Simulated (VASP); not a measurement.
Set up this calculation in VASP 6.6.1, as the native input.

```yaml
Task: single point
Functional: PBE
Potentials_or_basis: VASP PAW PBE potentials, release 64 (B, N, H)
Cutoff: 520 eV
k_mesh: 2 × 2 × 1
Occupations: fermi-dirac, width 0.02 eV
Spin: collinear spin
Starting_moments: "[0.0, 0.0, 0.0, 0.0, 0.0, 0.0, 0.0, 0.0, 0.0, 0.0, 0.0, 0.0, 0.0, 0.0, 0.0, 0.0, 0.0, 0.0, 1.0, 0.0, 0.0] μB"
Dipole_correction: no
Further_INCAR_settings: ALGO = Normal; EDIFF = 1e-06; NBANDS = 60; NELMDL = -8
```

The structure of B9H2N10 lies in POSCAR:

```
B9H2N10
1.0
    7.5300000000      0.0000000000      0.0000000000
   -3.7650000000      6.5211710000      0.0000000000
    0.0000000000      0.0000000000     11.0000000000
B N H
9 10 2
Direct
    0.0146759587      0.0163155164      0.0813896731
    0.0142470394      0.3504383184      0.0784152468
    0.0152283980      0.6809141905      0.0778684738
    0.3503724938      0.0162214650      0.0800843334
    0.3458266588      0.3488371854      0.0794102156
    0.3483644487      0.6829345399      0.0715631280
    0.6807949797      0.0170631970      0.0805204380
    0.6836923077      0.3494729197      0.1203031118
    0.6822480351      0.6852973684      0.0792280936
    0.2371228510      0.1271471969      0.0825554421
    0.2370384397      0.4604122237      0.0718195918
    0.2376508897      0.7938238736      0.0717193505
    0.5692559512      0.1244900365      0.0886047018
    0.5690770121      0.4620681970      0.0856652368
    0.5708670719      0.7943585881      0.0728768682
    0.9039513712      0.1270740465      0.0820363454
    0.9066994399      0.4619185901      0.0839979154
    0.9038699178      0.7938451379      0.0818637865
    0.6698090457      0.3753924153      0.2650027039
    0.7506313253      0.5199611414      0.3007430867
    0.5300900645      0.2955209523      0.3070597568
```

The input as run:

INCAR

```
SYSTEM = B9H2N10
PREC     = Accurate       ! precision mode
ENCUT    = 520            ! plane-wave cutoff, eV
EDIFF    = 1E-6           ! SCF threshold, eV
ISMEAR   = -1             ! smearing method
SIGMA    = 0.02           ! smearing width, eV
LREAL    = .False.        ! projectors in reciprocal space
LASPH    = .True.         ! aspherical terms in the spheres
NELM     = 200            ! most SCF steps
ALGO     = Normal         ! electronic algorithm
ISIF     = 2              ! what is computed and relaxed
LWAVE    = .False.        ! write WAVECAR
LCHARG   = .False.        ! write CHGCAR
ISPIN    = 2              ! spin polarisation
MAGMOM   = 0 0 0 0 0 0 0 0 0 0 0 0 0 0 0 0 0 0 1 0 0 ! initial moments
LORBIT   = 11             ! projections on sites
GGA      = PE             ! functional
NBANDS   = 60             ! bands
GGA_COMPAT= .False.      
NELMDL   = -8
```

KPOINTS

```
regular mesh
0
Gamma
  2 2 1
  0 0 0
```

Potentials or basis: VASP PAW PBE potentials, release 64 (B, N, H).

The run is started by

```bash
$ cat potpaw_PBE.64/B/POTCAR potpaw_PBE.64/N/POTCAR potpaw_PBE.64/H/POTCAR > POTCAR
$ mpirun -np 1 vasp_std > vasp.out
```

Results of the run:

The largest force is 0.105 eV/Å and the band gap on the k mesh is 0.40 eV (least direct gap 0.53 eV). The net moment is 1.00 μB per cell, the site moments are B -0.00, +0.00, -0.01 (each value once); N +0.02, +0.01, +0.23, +0.38 (each value once); H -0.00 μB and the valence electrons inside the program's atomic spheres are B 2.16, 2.17, 2.06 (each value once); N 4.00, 4.01, 3.94, 3.85 (each value once); H 0.72.

Caveat: the k points lie up to 0.48 Å⁻¹ apart; there is no dipole correction, which matters where the two faces differ.

It took 14 min on 1 thread of Oxide Virtual Turin-like Processor, on a shared host, peak memory 0.84 GiB.
